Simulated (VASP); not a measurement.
# BeGa3 (I4/mmm) in VASP: single point with PBE

Aim: the single point of BeGa3 with PBE.

Everything below comes from runs of VASP 6.6.1. Logs are shortened: lines on timing, memory, paths and dates and some standing lists are left out, and cuts for length are marked.

## Step 1: The cell of the first run

Symmetry: I4/mmm, No. 139, tetragonal system. The conventional cell has a = 4.087 Å, b = 4.087 Å, c = 7.581 Å, α = 90.00°, β = 90.00°, γ = 90.00°. Be (site symmetry 4/mmm) has 14 Ga at 2.79 to 3.79 Å within 3.8 Å. Ga (site symmetry -4m2) has 4 Be at 2.79 Å and 10 Ga at 2.79 to 3.79 Å within 3.8 Å. Within 3.8 Å of Ga (site symmetry 4/mmm) lie 8 Ga at 2.79 Å and 6 Be at 2.89 to 3.79 Å.

## Step 2: Single point, PBE

INCAR

```
  PREC = Accurate
  ENCUT = 600
  EDIFF = 1E-6
  ISMEAR = 0
  SIGMA = 0.1
  LREAL = False
  LASPH = True
  NELM = 120
  ALGO = Normal
  ISIF = 2
  LWAVE = False
  LCHARG = False
  GGA = PE
  NBANDS = 28
  GGA_COMPAT = False
```

KPOINTS

```
Automatic mesh
0
Gamma
  6 6 6
```

POSCAR

```
BeGa3
1.0
   -2.0436200000      2.0436200000      3.7906850000
    2.0436200000     -2.0436200000      3.7906850000
    2.0436200000      2.0436200000     -3.7906850000
Be Ga
1 3
Direct
    0.0000000000      0.0000000000      0.0000000000
    0.7500000000      0.2500000000      0.5000000000
    0.2500000000      0.7500000000      0.5000000000
    0.5000000000      0.5000000000      0.0000000000
```

Potentials or basis: VASP PAW PBE potentials, release 64 (Be, Ga_d).

Command:

```bash
$ cat potpaw_PBE.64/Be/POTCAR potpaw_PBE.64/Ga_d/POTCAR > POTCAR
$ mpirun -np 1 vasp_std > vasp.out
```

OUTCAR:

```text
PREC = Accurate
   ENCUT = 600
   EDIFF = 1E-6
   ISMEAR = 0
   LREAL = False
   LASPH = True
   NELM = 120
   ISIF = 2
   GGA = PE

 ion  position               nearest neighbor table
   1  0.000  0.000  0.000-
   2  0.750  0.250  0.500-   4 2.79   4 2.79   4 2.79   4 2.79   3 2.89   3 2.89   3 2.89   3 2.89

   3  0.250  0.750  0.500-   4 2.79   4 2.79   4 2.79   4 2.79   2 2.89   2 2.89   2 2.89   2 2.89

   4  0.500  0.500  0.000-   3 2.79   2 2.79   3 2.79   2 2.79   2 2.79   3 2.79   2 2.79   3 2.79

  LATTYP: Found a body centered tetragonal cell.
 ALAT       =     4.0872400000
 C/A-ratio  =     1.8548874057

  Lattice vectors:

 A1 = (  -2.0436200000,   2.0436200000,   3.7906850000)
 A2 = (   2.0436200000,  -2.0436200000,   3.7906850000)
 A3 = (   2.0436200000,   2.0436200000,  -3.7906850000)

Analysis of symmetry for initial positions (statically):
=====================================================================
 Subroutine PRICEL returns:
 Original cell was already a primitive cell.

 Routine SETGRP: Setting up the symmetry group for a
 body centered tetragonal supercell.

 Subroutine GETGRP returns: Found 16 space group operations
 (whereof 16 operations were pure point group operations)
 out of a pool of 16 trial point group operations.

The static configuration has the point symmetry D_4h.

Analysis of symmetry for dynamics (positions and initial velocities):
=====================================================================
 Subroutine PRICEL returns:
 Original cell was already a primitive cell.

 Routine SETGRP: Setting up the symmetry group for a
 body centered tetragonal supercell.

 Subroutine GETGRP returns: Found 16 space group operations
 (whereof 16 operations were pure point group operations)
 out of a pool of 16 trial point group operations.

The dynamic configuration has the point symmetry D_4h.

 Subroutine INISYM returns: Found 16 space group operations
 (whereof 16 operations are pure point group operations),
 and found     1 'primitive' translations

----------------------------------------------------------------------------------------

                                     Primitive cell

  volume of cell :      63.3254

  direct lattice vectors                    reciprocal lattice vectors
[... 88 lines left out ...]
   LASPH  =      T    aspherical Exc in radial PAW
   ENCUT  =  600.0 eV  44.10 Ry    6.64 a.u.   9.52  9.52  9.52*2*pi/ulx,y,z
   NELM   =    120;   NELMIN=  2; NELMDL= -5     # of ELM steps
   EDIFF  = 0.1E-05   stopping-criterion for ELM
   LREAL  =      F    real-space projection
   EDIFFG = 0.1E-04   stopping-criterion for IOM
   NSW    =      0    number of steps for IOM
   IBRION =     -1    ionic relax: 0-MD 1-quasi-New 2-CG
   NFREE  =      0    steps in history (QN), initial steepest desc. (CG)
   ISIF   =      2    stress and relaxation
   ISYM   =      2    0-nonsym 1-usesym 2-fastsym
   POTIM  = 0.5000    time-step for ionic-motion
   TEBEG  =    0.0;   TEEND  =   0.0 temperature during run
   PSTRESS=    0.0 pullay stress
   NELECT =      41.0000    total number of electrons
   NUPDOWN=      -1.0000    fix difference up-down
   EMIN   =  10.00;   EMAX   =-10.00  energy-range for DOS
   EFERMI =   0.00;   METHOD = LEGACY
   ISMEAR =     0;   SIGMA  =   0.10  broadening in eV -4-tet -1-fermi 0-gaus
   EFERMI_NEDOS =   21; number of points for ismear=-14 and -15
   IALGO  =     38    algorithm
   IMIX   =      4    mixing-type and parameters
     AMIX     =   0.40;   BMIX     =  1.00
     AMIX_MAG =   1.60;   BMIX_MAG =  1.00
  volume/ion in A,a.u.               =      15.83       106.84
  Fermi-wavevector in a.u.,A,eV,Ry     =   1.416262  2.676346 27.290521  2.005797
  Thomas-Fermi vector in A             =   2.537614
   LORBIT       =      0    0 simple, 1 ext, 2 COOP (PROOUT), +10 PAW based schemes
   GGA     = PE    functional components
   LHFCALC =     F    Hartree Fock is set to
   AEXX    =    0.0000 exact exchange contribution
   IVDW    =     0    specifies the selected vdW correction
   LEPSILON=     F    determine dielectric tensor
   LRPA    =     F    only Hartree local field effects (RPA)
 non-spin polarized calculation
 Gauss-broadening in eV      SIGMA  =   0.10
  energy-cutoff  :      600.00
  volume of cell :       63.33
 maximum number of plane-waves:      2140
 NGX is ok and might be reduce to    40

 number of electron      40.9999991 magnetization

 Free energy of the ion-electron system (eV)
  ---------------------------------------------------
  ext. energy  EPLUGINS =         0.00000000
  ---------------------------------------------------
  free energy    TOTEN  =       -11.43852802 eV

  energy without entropy =      -11.43088861  energy(sigma->0) =      -11.43470831

 E-fermi :   6.1235     XC(G=0): -11.1048

 val. band max:        6.0747573371   @ k =  -0.1667  -0.1667   0.1667
 cond. band min:       6.1279345101   @ k =   0.0000   0.0000   0.0000
 fundamental gap:      0.0531771730
 Fermi energy:         6.1235241173

 k-point     1 :       0.0000    0.0000    0.0000
  band No.  band energies     occupation
      1      -9.0876      2.00000
      2      -9.0597      2.00000
      3      -8.9933      2.00000
      4      -8.9933      2.00000
      5      -8.9830      2.00000
      6      -8.9104      2.00000
[... 733 lines left out ...]
     27      11.4321      0.00000
     28      12.2498      0.00000

 [... further k-points ...]

------------------------ aborting loop because EDIFF is reached ----------------------------------------

  FORCE on cell =-STRESS in cart. coord.  units (eV):
  Direction    XX          YY          ZZ          XY          YZ          ZX
  --------------------------------------------------------------------------------------
  -------------------------------------------------------------------------------------
  Total        0.0518036      0.0518036     -0.1028911      0.0000000     -0.0000000      0.0000000
  in kB        1.3106673      1.3106673     -2.6032163      0.0000000     -0.0000000      0.0000000
  external PRESSURE =       0.0060394 kB  Pullay stress =       0.0000000 kB

 VOLUME and BASIS-vectors are now :
 -----------------------------------------------------------------------------
  energy-cutoff  :      600.00
  volume of cell :       63.33
      direct lattice vectors                 reciprocal lattice vectors
    -2.043620000  2.043620000  3.790685000     0.000000000  0.244663881  0.131902282
     2.043620000 -2.043620000  3.790685000     0.244663881  0.000000000  0.131902282
     2.043620000  2.043620000 -3.790685000     0.244663881  0.244663881  0.000000000

 POSITION                                       TOTAL-FORCE (eV/Angst)
 -----------------------------------------------------------------------------------
      0.00000      0.00000      0.00000         0.000000      0.000000     -0.000000
      0.00000      2.04362      1.89534         0.000000     -0.000000      0.000000
      2.04362      0.00000      1.89534        -0.000000      0.000000     -0.000000
      0.00000      0.00000      3.79068         0.000000      0.000000     -0.000000
 -----------------------------------------------------------------------------------
    total drift:                               -0.000000     -0.000000      0.000000

  FREE ENERGIE OF THE ION-ELECTRON SYSTEM (eV)
  ---------------------------------------------------
  free  energy   TOTEN  =       -11.4385280167 eV

  energy  without entropy=      -11.4308886104  energy(sigma->0) =      -11.43470831
```

stdout:

```text
POSCAR found type information on POSCAR BeGa
 POSCAR found :  2 types and       4 ions
 scaLAPACK will be used
 LDA part: xc-table for (Slater+PW92), standard interpolation
 POSCAR, INCAR and KPOINTS ok, starting setup
 FFT: planning ... GRIDC
 FFT: planning ... GRID_SOFT
 FFT: planning ... GRID
 WAVECAR not read
 entering main loop
```

It used 94 s of CPU time on 1 thread of Intel Xeon 8481C, on a shared host.

Results:

* Free energy: -11.4385 eV
* Pressure: 0.0 GPa
* Band gap on the k mesh: zero (an odd number of electrons rules out a gap without spin polarisation)

The gap in the log of VASP goes by the Fermi energy; the results here count the filled bands.